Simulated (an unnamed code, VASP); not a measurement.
## One calculation of Si5CN8, two programs

INCAR

```
SYSTEM = Si5CN8
PREC = Accurate ; ENCUT = 520
EDIFF = 1E-6 ; ISMEAR = -1
SIGMA = 0.02 ; LREAL = .FALSE.
LASPH = .TRUE. ; NELM = 80
ALGO = Normal ; ISIF = 2
LWAVE = .FALSE. ; LCHARG = .TRUE.
GGA = PE ; LELF = .TRUE.
LVHAR = .TRUE. ; NBANDS = 45
```

The input KPOINTS:

```
regular mesh
0
G
  4 10 4
  0 0 0
```

File POSCAR:

```
Si5CN8
1.0
    7.4235539307      0.0000000000      0.0290457432
    0.0000000000      2.8508246476      0.0000000000
   -3.6866276823      0.0000000000      6.4101722553
Si C N
5 1 8
Direct
    0.5898088958      0.5000000000      0.8276431059
    0.8223570418      0.0000000000      0.2330424979
    0.7851568776      0.0000000000      0.6037710170
    0.2263451710      0.5000000000      0.4080063357
    0.3965598530      0.0000000000      0.1588515194
    0.1941528665      0.5000000000      0.7746667132
    0.3208686344      0.5000000000      0.6757189526
    0.6597471255      0.0000000000      0.3329497692
    0.7085361500      0.5000000000      0.6782493909
    0.6628042940      0.0000000000      0.9705292156
    0.0551331858      0.0000000000      0.7092953518
    0.9651196060      0.5000000000      0.2973302960
    0.2968936943      0.0000000000      0.3279145769
    0.3165166042      0.5000000000      0.0020312578
```

Input for the unnamed code:

```yaml
crystal:
  lattice:
    - [7.4235539307, 0.0, 0.0290457432]
    - [0.0, 2.8508246476, 0.0]
    - [-3.6866276823, 0.0, 6.4101722553]
  atoms:
    - { symbol: Si, position: [0.5898088958, 0.5, 0.8276431059] }
    - { symbol: Si, position: [0.8223570418, 0.0, 0.2330424979] }
    - { symbol: Si, position: [0.7851568776, 0.0, 0.603771017] }
    - { symbol: Si, position: [0.226345171, 0.5, 0.4080063357] }
    - { symbol: C, position: [0.1941528665, 0.5, 0.7746667132] }
    - { symbol: Si, position: [0.396559853, 0.0, 0.1588515194] }
    - { symbol: "N", position: [0.3208686344, 0.5, 0.6757189526] }
    - { symbol: "N", position: [0.6597471255, 0.0, 0.3329497692] }
    - { symbol: "N", position: [0.70853615, 0.5, 0.6782493909] }
    - { symbol: "N", position: [0.662804294, 0.0, 0.9705292156] }
    - { symbol: "N", position: [0.0551331858, 0.0, 0.7092953518] }
    - { symbol: "N", position: [0.965119606, 0.5, 0.297330296] }
    - { symbol: "N", position: [0.2968936943, 0.0, 0.3279145769] }
    - { symbol: "N", position: [0.3165166042, 0.5, 0.0020312578] }
kpoints:
  mp_grid: { grid: [4, 10, 4] }
  band_path:
    path:
      - [0.0, 0.0, 0.0]
      - [1.909200831009e-18, -0.5, -3.046094409774e-35]
      - [0.5, -0.5, -4.036932150036e-17]
      - [0.5, -3.923568827602e-35, -4.036932150036e-17]
      - [0.0, 0.0, 0.0]
      - [0.5, 4.957715026616e-19, -0.5]
      - [0.5, -0.5, -0.5]
      - [1.909200831009e-18, -0.5, -3.046094409774e-35]
      - [-4.454038301412e-17, -0.5, -0.5]
      - [-4.454038301412e-17, 4.957715026616e-19, -0.5]
      - [0.0, 0.0, 0.0]
    npoints: 10
hamiltonian:
  xc: pbe
scf:
  occupations: { method: fermi_dirac, width: 0.02 }
  n_extra_bands: 7
output:
  forces: true
  stress: true
  eigenvalues: true
```

Alike in both runs: task single point; functional PBE; k mesh 4 × 10 × 4; occupations fermi-dirac, width 0.02 eV; no spin polarisation.

```csv
,VASP,unnamed code
version,VASP 6.6.1,unnamed code
potentials or method,"VASP PAW PBE potentials, release 64 (Si, C, N)","plane waves, PAW"
plane-wave cutoff (eV),520,420
valence electrons in the cell,64,64
```

VASP gave:

| Quantity | Value |
| --- | --- |
| gap on the k mesh at the Fermi level (eV) | 2.00 |
| pressure (GPa) | 5.4 |
| rms of the force components (eV/Å) | 0.064 |

Task: Which values does the unnamed code return?

Result: gap on the k mesh at the Fermi level (eV): 2.00; pressure (GPa): 5.6; rms of the force components (eV/Å): 0.072.

With one functional, cell and mesh, what is left measures potentials, basis and numerics.

Run times:

|  | unnamed code | VASP |
| --- | --- | --- |
| wall time | 20 s | not given |
| run on | 2 threads | 1 core |
| processor | AMD EPYC 7R13 (Zen 3) | AMD EPYC 9R45 (Zen 5) |
| GPUs | 1 NVIDIA H100 GPU | none |
| launch command | not recorded | `mpirun -np 1 vasp_std > vasp.out` |

Each time is that of a single run on a shared host, so it is rough. A run may also have computed things that aren't shown. The unnamed code was a development build.
